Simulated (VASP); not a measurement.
Set up this calculation in VASP 6.6.1, as the native input.

```
Task                   : single point
Functional             : LDA
Potentials or basis    : VASP PAW LDA potentials, release 64 (Pb_d, Se)
Cutoff                 : 500 eV
k mesh                 : 10 × 10 × 10
Occupations            : fermi-dirac, width 0.1 eV
Spin                   : no spin polarisation
Dipole correction      : no
Further INCAR settings : ALGO = Normal; EDIFF = 1e-06; NBANDS = 17
```

The structure of PbSe lies in POSCAR:

```
PbSe
1.0
    3.0203918592      3.0203918592      0.0000000000
   -3.0203918592      3.0203918592      0.0000000000
    0.0000000000      3.0203918592      3.0203918592
Pb Se
1 1
Direct
    0.0000000000      0.0000000000      0.0000000000
    0.5000000000      0.5000000000      0.0000000000
```

These files were run (other wordings do the same):

INCAR

```
SYSTEM = PbSe
PREC = Accurate ; ENCUT = 500
EDIFF = 1E-6 ; ISMEAR = -1
SIGMA = 0.1 ; LREAL = .FALSE.
LASPH = .TRUE. ; NELM = 120
ALGO = Normal ; ISIF = 2
LWAVE = .FALSE. ; LCHARG = .FALSE.
GGA = CA ; NBANDS = 17
GGA_COMPAT = .FALSE.
```

KPOINTS

```
Automatic mesh
0
G
  10 10 10
  0 0 0
```

Potentials or basis: VASP PAW LDA potentials, release 64 (Pb_d, Se).

Launch:

```bash
$ cat potpaw_LDA.64/Pb_d/POTCAR potpaw_LDA.64/Se/POTCAR > POTCAR
$ mpirun -np 1 vasp_std > vasp.out
```

It gave:

```yaml
Pressure: 0.1 GPa
Band_gap_on_the_k_mesh: 0.03 eV
```

Caveat: the smearing spreads over this small gap; spin-orbit coupling is left out, which moves the levels of the heavy elements.

Run time: 22 s on 1 thread of Intel(R) Xeon(R) Processor (Emerald Rapids), with other jobs on the host, peak memory 0.18 GiB.
